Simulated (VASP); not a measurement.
# SiO2 (P4_2/mnm) in VASP: further runs

SiO2 is run at these levels: PBEsol, PBE, r2SCAN; tasks: single point.

All numbers are computed with VASP 6.6.1; they aren't measurements. Logs are shortened: lines on timing, memory, paths and dates and some standing lists are left out, and cuts for length are marked.

**1. The cell of the first run**

Symmetry: P4_2/mnm, No. 136, tetragonal system. The conventional cell has a = 4.195 Å, b = 4.195 Å, c = 2.678 Å, α = 90.00°, β = 90.00°, γ = 90.00°. Within 2.3 Å of Si (site symmetry mmm) lie 6 O at 1.77 to 1.82 Å. Within 2.4 Å of O (site symmetry m2m) lie 3 Si at 1.77 to 1.82 Å and 1 O at 2.30 Å.

**2. Single point, PBEsol**

INCAR

```
PREC = Accurate
ENCUT = 520
EDIFF = 1E-6
ISMEAR = -1
SIGMA = 0.02
LREAL = False
LASPH = True
NELM = 100
ALGO = Normal
ISIF = 2
LWAVE = False
LCHARG = False
GGA = PS
NBANDS = 25
```

KPOINTS

```
Automatic mesh
0
Gamma
  6 6 8
```

POSCAR

```
SiO2
1.0
    4.1946340334      0.0000000000      0.0000000000
    0.0000000000      4.1946340334      0.0000000000
    0.0000000000      0.0000000000      2.6784525727
Si O
2 4
Direct
    0.5000000000      0.5000000000      0.5000000000
    0.0000000000      0.0000000000      0.0000000000
    0.1939384379      0.8060615621      0.5000000000
    0.8060615621      0.1939384379      0.5000000000
    0.3060615621      0.3060615621      0.0000000000
    0.6939384379      0.6939384379      0.0000000000
```

Potentials or basis: VASP PAW PBE potentials, release 64 (Si, O).

On the command line:

```
cat potpaw_PBE.64/Si/POTCAR potpaw_PBE.64/O/POTCAR > POTCAR
mpirun -np 1 vasp_std > vasp.out
```

OUTCAR:

```text
PREC = Accurate
   ENCUT = 520
   EDIFF = 1E-6
   ISMEAR = -1
   LREAL = False
   LASPH = True
   NELM = 100
   ISIF = 2
   GGA = PS

 ion  position               nearest neighbor table
   1  0.500  0.500  0.500-   5 1.77   6 1.77   5 1.77   6 1.77   3 1.82   4 1.82
   2  0.000  0.000  0.000-   3 1.77   4 1.77   3 1.77   4 1.77   5 1.82   6 1.82
   3  0.194  0.806  0.500-   2 1.77   2 1.77   1 1.82
   4  0.806  0.194  0.500-   2 1.77   2 1.77   1 1.82
   5  0.306  0.306  0.000-   1 1.77   1 1.77   2 1.82
   6  0.694  0.694  0.000-   1 1.77   1 1.77   2 1.82

  LATTYP: Found a simple tetragonal cell.
 ALAT       =     4.1946340334
 C/A-ratio  =     0.6385426121

  Lattice vectors:

 A1 = (   4.1946340334,   0.0000000000,   0.0000000000)
 A2 = (   0.0000000000,   4.1946340334,   0.0000000000)
 A3 = (   0.0000000000,   0.0000000000,   2.6784525727)

Analysis of symmetry for initial positions (statically):
=====================================================================
 Subroutine PRICEL returns:
 Original cell was already a primitive cell.

 Routine SETGRP: Setting up the symmetry group for a
 simple tetragonal supercell.

 Subroutine GETGRP returns: Found 16 space group operations
 (whereof  8 operations were pure point group operations)
 out of a pool of 16 trial point group operations.

The static configuration has the point symmetry D_2h.
 The point group associated with its full space group is D_4h.

Analysis of symmetry for dynamics (positions and initial velocities):
=====================================================================
 Subroutine PRICEL returns:
 Original cell was already a primitive cell.

 Routine SETGRP: Setting up the symmetry group for a
 simple tetragonal supercell.

 Subroutine GETGRP returns: Found 16 space group operations
 (whereof  8 operations were pure point group operations)
 out of a pool of 16 trial point group operations.

The dynamic configuration has the point symmetry D_2h.
 The point group associated with its full space group is D_4h.

 Subroutine INISYM returns: Found 16 space group operations
 (whereof  8 operations are pure point group operations),
 and found     1 'primitive' translations

----------------------------------------------------------------------------------------

                                     Primitive cell

  volume of cell :      47.1273

  direct lattice vectors                    reciprocal lattice vectors
     4.194634033  0.000000000  0.000000000     0.238399820  0.000000000  0.000000000
     0.000000000  4.194634033  0.000000000     0.000000000  0.238399820  0.000000000
     0.000000000  0.000000000  2.678452573     0.000000000  0.000000000  0.373349900

  length of vectors
     4.194634033  4.194634033  2.678452573     0.238399820  0.238399820  0.373349900

  position of ions in fractional coordinates (direct lattice)
     0.500000000  0.500000000  0.500000000
     0.000000000  0.000000000  0.000000000
     0.193938438  0.806061562  0.500000000
     0.806061562  0.193938438  0.500000000
     0.306061562  0.306061562  0.000000000
     0.693938438  0.693938438  0.000000000

  ion indices of the primitive-cell ions
   primitive index   ion index
                 1           1
                 2           2
                 3           3
                 4           4
                 5           5
                 6           6

----------------------------------------------------------------------------------------

 KPOINTS: Automatic mesh

Automatic generation of k-mesh.
 Grid dimensions read from file:
 generate k-points for:    6    6    8

 Generating k-lattice:

  Cartesian coordinates                     Fractional coordinates (reciprocal lattice)
     0.039733303  0.000000000  0.000000000     0.166666667  0.000000000  0.000000000
     0.000000000  0.039733303  0.000000000     0.000000000  0.166666667  0.000000000
     0.000000000  0.000000000  0.046668737     0.000000000  0.000000000  0.125000000

  Length of vectors
     0.039733303  0.039733303  0.046668737

  Shift w.r.t. Gamma in fractional coordinates (k-lattice)
     0.000000000  0.000000000  0.000000000

 Subroutine IBZKPT returns following result:
 ===========================================

 Found     50 irreducible k-points:

 Following reciprocal coordinates:
            Coordinates               Weight
  0.000000  0.000000  0.000000      1.000000
  0.166667  0.000000  0.000000      4.000000
  0.333333  0.000000  0.000000      4.000000
  0.500000  0.000000  0.000000      2.000000
  0.166667  0.166667  0.000000      4.000000
  0.333333  0.166667  0.000000      8.000000
[... 16 lines left out ...]
  0.333333  0.000000  0.250000      8.000000
  0.500000  0.000000  0.250000      4.000000
 [... further k-points ...]
   k-points           NKPTS =     50   k-points in BZ     NKDIM =     50   number of bands    NBANDS=     25
   number of dos      NEDOS =    301   number of ions     NIONS =      6
   total plane-waves  NPLWV =  20480
   dimension x,y,z NGX =    32 NGY =   32 NGZ =   20
   dimension x,y,z NGXF=    64 NGYF=   64 NGZF=   40
   ions per type =               2   4
   NGX,Y,Z   is equivalent  to a cutoff of  12.68, 12.68, 12.41 a.u.
   NGXF,Y,Z  is equivalent  to a cutoff of  25.37, 25.37, 24.83 a.u.
 SYSTEM =  unknown system
   PREC   = accura    normal or accurate (medium, high low for compatibility)
   ISTART =      0    job   : 0-new  1-cont  2-samecut
   ICHARG =      2    charge: 1-file 2-atom 10-const
   ISPIN  =      1    spin polarized calculation?
   LNONCOLLINEAR =      F non collinear calculations
   LSORBIT =      F    spin-orbit coupling
   LASPH  =      T    aspherical Exc in radial PAW
   ENCUT  =  520.0 eV  38.22 Ry    6.18 a.u.   7.80  7.80  4.98*2*pi/ulx,y,z
   NELM   =    100;   NELMIN=  2; NELMDL= -5     # of ELM steps
   EDIFF  = 0.1E-05   stopping-criterion for ELM
   LREAL  =      F    real-space projection
   EDIFFG = 0.1E-04   stopping-criterion for IOM
   NSW    =      0    number of steps for IOM
   IBRION =     -1    ionic relax: 0-MD 1-quasi-New 2-CG
   NFREE  =      0    steps in history (QN), initial steepest desc. (CG)
   ISIF   =      2    stress and relaxation
   ISYM   =      2    0-nonsym 1-usesym 2-fastsym
   POTIM  = 0.5000    time-step for ionic-motion
   TEBEG  =    0.0;   TEEND  =   0.0 temperature during run
   PSTRESS=    0.0 pullay stress
   NELECT =      32.0000    total number of electrons
   NUPDOWN=      -1.0000    fix difference up-down
   EMIN   =  10.00;   EMAX   =-10.00  energy-range for DOS
   EFERMI =   0.00;   METHOD = LEGACY
   ISMEAR =    -1;   SIGMA  =   0.02  broadening in eV -4-tet -1-fermi 0-gaus
   EFERMI_NEDOS =   21; number of points for ismear=-14 and -15
   IALGO  =     38    algorithm
   IMIX   =      4    mixing-type and parameters
     AMIX     =   0.40;   BMIX     =  1.00
     AMIX_MAG =   1.60;   BMIX_MAG =  1.00
  volume/ion in A,a.u.               =       7.85        53.01
  Fermi-wavevector in a.u.,A,eV,Ry     =   1.438912  2.719149 28.170409  2.070467
  Thomas-Fermi vector in A             =   2.557826
   LORBIT       =      0    0 simple, 1 ext, 2 COOP (PROOUT), +10 PAW based schemes
   GGA     = PS    functional components
   LHFCALC =     F    Hartree Fock is set to
   AEXX    =    0.0000 exact exchange contribution
   IVDW    =     0    specifies the selected vdW correction
   LEPSILON=     F    determine dielectric tensor
   LRPA    =     F    only Hartree local field effects (RPA)
 non-spin polarized calculation
  energy-cutoff  :      520.00
  volume of cell :       47.13
 maximum number of plane-waves:      1290
 NGX is ok and might be reduce to    32

 number of electron      31.9999977 magnetization

 Free energy of the ion-electron system (eV)
  ---------------------------------------------------
  ext. energy  EPLUGINS =         0.00000000
  ---------------------------------------------------
  free energy    TOTEN  =       -48.98538370 eV

  energy without entropy =      -48.98538370  energy(sigma->0) =      -48.98538370

 E-fermi :   8.4396     XC(G=0): -12.4673

 val. band max:        8.0056806342   @ k =   0.0000   0.0000   0.0000
 cond. band min:      13.3658593824   @ k =   0.0000   0.0000   0.0000
 fundamental gap:      5.3601787482
 Fermi energy:         8.4396132040

 k-point     1 :       0.0000    0.0000    0.0000
  band No.  band energies     occupation
      1     -14.4447      2.00000
      2     -10.8137      2.00000
      3     -10.8137      2.00000
      4     -10.5849      2.00000
      5      -2.8593      2.00000
      6       1.5703      2.00000
[... 17 lines left out ...]
     24      22.0192      0.00000
     25      23.5234      0.00000

 k-point     2 :       0.1667    0.0000    0.0000
  band No.  band energies     occupation
      1     -14.2997      2.00000
      2     -11.4797      2.00000
      3     -10.7401      2.00000
      4     -10.2260      2.00000
      5      -2.6643      2.00000
      6       0.8261      2.00000
[... 17 lines left out ...]
     24      21.4444      0.00000
     25      23.3013      0.00000

 k-point     3 :       0.3333    0.0000    0.0000
  band No.  band energies     occupation
      1     -13.8760      2.00000
      2     -12.3694      2.00000
      3     -10.5431      2.00000
      4     -10.1348      2.00000
      5      -2.1263      2.00000
      6      -0.2988      2.00000
[... 17 lines left out ...]
     24      21.6188      0.00000
     25      22.8208      0.00000

 k-point     4 :       0.5000    0.0000    0.0000
  band No.  band energies     occupation
      1     -13.2091      2.00000
      2     -13.2091      2.00000
      3     -10.2967      2.00000
      4     -10.2967      2.00000
      5      -1.3188      2.00000
      6      -1.3188      2.00000
[... 17 lines left out ...]
     24      21.3019      0.00000
     25      22.6488      0.00000

 k-point     5 :       0.1667    0.1667    0.0000
  band No.  band energies     occupation
      1     -14.1586      2.00000
      2     -11.6668      2.00000
      3     -10.9097      2.00000
      4     -10.1275      2.00000
      5      -2.4418      2.00000
      6       0.7335      2.00000
[... 17 lines left out ...]
     24      21.2679      0.00000
     25      23.2842      0.00000

 k-point     6 :       0.3333    0.1667    0.0000
  band No.  band energies     occupation
      1     -13.7475      2.00000
      2     -12.3375      2.00000
      3     -10.7964      2.00000
      4     -10.2117      2.00000
      5      -1.8499      2.00000
      6      -0.0676      2.00000
[... 17 lines left out ...]
     24      21.4350      0.00000
     25      22.8484      0.00000
[... 393 lines left out ...]
 k-point    21 :       0.0000    0.0000    0.2500
  band No.  band energies     occupation
      1     -13.6436      2.00000
      2     -10.6038      2.00000
      3     -10.4359      2.00000
      4     -10.4359      2.00000
      5      -2.6183      2.00000
      6       1.1967      2.00000
[... 17 lines left out ...]
     24      21.7275      0.00000
     25      21.8703      0.00000

 k-point    22 :       0.1667    0.0000    0.2500
  band No.  band energies     occupation
      1     -13.5115      2.00000
      2     -11.0992      2.00000
      3     -10.3910      2.00000
      4     -10.1846      2.00000
      5      -2.3463      2.00000
      6       0.7134      2.00000
[... 17 lines left out ...]
     24      21.4305      0.00000
     25      21.9679      0.00000

 k-point    23 :       0.3333    0.0000    0.2500
  band No.  band energies     occupation
      1     -13.1283      2.00000
      2     -11.8171      2.00000
      3     -10.2770      2.00000
      4     -10.0911      2.00000
      5      -1.6353      2.00000
      6       0.1617      2.00000
[... 17 lines left out ...]
     24      20.6580      0.00000
     25      21.5542      0.00000

 k-point    24 :       0.5000    0.0000    0.2500
  band No.  band energies     occupation
      1     -12.5365      2.00000
      2     -12.5365      2.00000
      3     -10.1504      2.00000
      4     -10.1504      2.00000
      5      -0.7136      2.00000
      6      -0.7136      2.00000
[... 17 lines left out ...]
     24      20.6729      0.00000
     25      21.4744      0.00000

 [... further k-points ...]

------------------------ aborting loop because EDIFF is reached ----------------------------------------

  FORCE on cell =-STRESS in cart. coord.  units (eV):
  Direction    XX          YY          ZZ          XY          YZ          ZX
  --------------------------------------------------------------------------------------
  -------------------------------------------------------------------------------------
  Total        0.1120454      0.1120454      0.3787003     -0.0000000      0.0000000      0.0000000
  in kB        3.8091905      3.8091905     12.8746096     -0.0000000      0.0000000      0.0000000
  external PRESSURE =       6.8309968 kB  Pullay stress =       0.0000000 kB

 VOLUME and BASIS-vectors are now :
 -----------------------------------------------------------------------------
  energy-cutoff  :      520.00
  volume of cell :       47.13
      direct lattice vectors                 reciprocal lattice vectors
     4.194634033  0.000000000  0.000000000     0.238399820  0.000000000  0.000000000
     0.000000000  4.194634033  0.000000000     0.000000000  0.238399820  0.000000000
     0.000000000  0.000000000  2.678452573     0.000000000  0.000000000  0.373349900

 POSITION                                       TOTAL-FORCE (eV/Angst)
 -----------------------------------------------------------------------------------
      2.09732      2.09732      1.33923         0.000000      0.000000      0.000000
      0.00000      0.00000      0.00000         0.000000      0.000000      0.000000
      0.81350      3.38113      1.33923         0.025179     -0.025179      0.000000
      3.38113      0.81350      1.33923        -0.025179      0.025179     -0.000000
      1.28382      1.28382      0.00000        -0.025179     -0.025179      0.000000
      2.91082      2.91082      0.00000         0.025179      0.025179     -0.000000
 -----------------------------------------------------------------------------------
    total drift:                                0.000000     -0.000000     -0.000000

  FREE ENERGIE OF THE ION-ELECTRON SYSTEM (eV)
  ---------------------------------------------------
  free  energy   TOTEN  =       -48.9853837007 eV

  energy  without entropy=      -48.9853837007  energy(sigma->0) =      -48.98538370
```

Wall time 15 s (1 thread of Intel Xeon 6975P-C (Granite Rapids), shared host); peak memory 0.17 GiB.

What came out:

* Free energy: -48.9854 eV
* Pressure: 0.7 GPa
* Largest force: 0.036 eV/Å
* Band gap on the k mesh: 5.36 eV

Forces in eV/Å, atoms in the order of the input:
```
Si   0.000  0.000  0.000
Si   0.000  0.000  0.000
O    0.025 -0.025  0.000
O   -0.025  0.025  0.000
O   -0.025 -0.025  0.000
O    0.025  0.025  0.000
```

Levels at points of the mesh, in eV from the valence-band top:
```csv
k point,band 12,band 13,band 14,band 15,band 16,band 17,band 18,band 19,band 20,band 21
"(0.00, 0.00, 0.00)",-3.13,-2.52,-0.88,-0.88,0.00,5.36,6.47,8.24,8.24,10.83
"(0.50, 0.00, 0.00)",-3.88,-2.69,-2.69,-1.07,-1.07,7.50,7.50,8.82,8.82,10.82
"(0.50, 0.50, 0.00)",-3.26,-2.68,-2.68,-2.27,-2.27,7.19,7.19,9.81,9.81,12.91
"(0.00, 0.00, 0.50)",-4.63,-3.08,-3.08,-2.68,-2.68,8.87,8.87,12.34,12.34,12.50
"(0.50, 0.00, 0.50)",-3.99,-2.28,-2.28,-1.76,-1.76,8.57,8.57,9.61,9.61,12.00
"(0.50, 0.50, 0.50)",-4.49,-1.77,-1.77,-1.55,-1.55,6.96,6.96,10.74,10.74,11.46
```

Caveat: the PAW data sets were made with another functional, which shifts forces and pressure a little.

(Part 1 of 3 ends here.)
